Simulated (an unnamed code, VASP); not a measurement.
One calculation of SnO, two programs

```
Sn O
1.0
     3.93972    0.00000    0.00000
     0.00000    3.37629    0.00000
     0.00000    0.00000   22.82681
Sn O
4 4
Direct
  0.12895 0.25000 0.31382
  0.62895 0.75000 0.19714
  0.75395 0.25000 0.60573
  0.25395 0.75000 0.48905
  0.43105 0.75000 0.28463
  0.93105 0.25000 0.22632
  0.05605 0.75000 0.57654
  0.55605 0.25000 0.51823
```

Alike in both runs: task single point; functional PBE; dispersion D3(BJ); k mesh 7 × 8 × 1; occupations gaussian, width 0.05 eV; no spin polarisation.

```csv
,VASP,unnamed code
version,VASP 6.6.1,unnamed code
potentials or method,"VASP PAW PBE potentials, release 64 (Sn_d, O)","scalar-relativistic, plane waves, PAW"
plane-wave cutoff (eV),520,420
valence electrons in the cell,80,80
```

```csv
,VASP,unnamed code,unnamed code less VASP
gap on the k mesh at the Fermi level (eV),2.20,2.21,+0.017
least direct gap on the mesh (eV),2.61,2.61,+0.009
rms of the force components (eV/Å),0.049,0.020,-0.0293
```

The unnamed code's warnings: xc potential rough in thin density.

Time and hardware:

|  | VASP | unnamed code |
| --- | --- | --- |
| wall time | not given | 40 s |
| run on | 1 core | 2 threads |
| processor | virtual AMD Turin | Arm Neoverse N1 |
| launch command | `mpirun -np 1 vasp_std > vasp.out` | `dft run input.yaml --threads 2 --pin off --max-ram 6144MiB --backend cpu --events-out ev --progress --plain --runs-dir out` |

Each run was timed once on a host shared with other jobs, which can slow it. A run may also have computed things that aren't shown. The unnamed code was a development build.
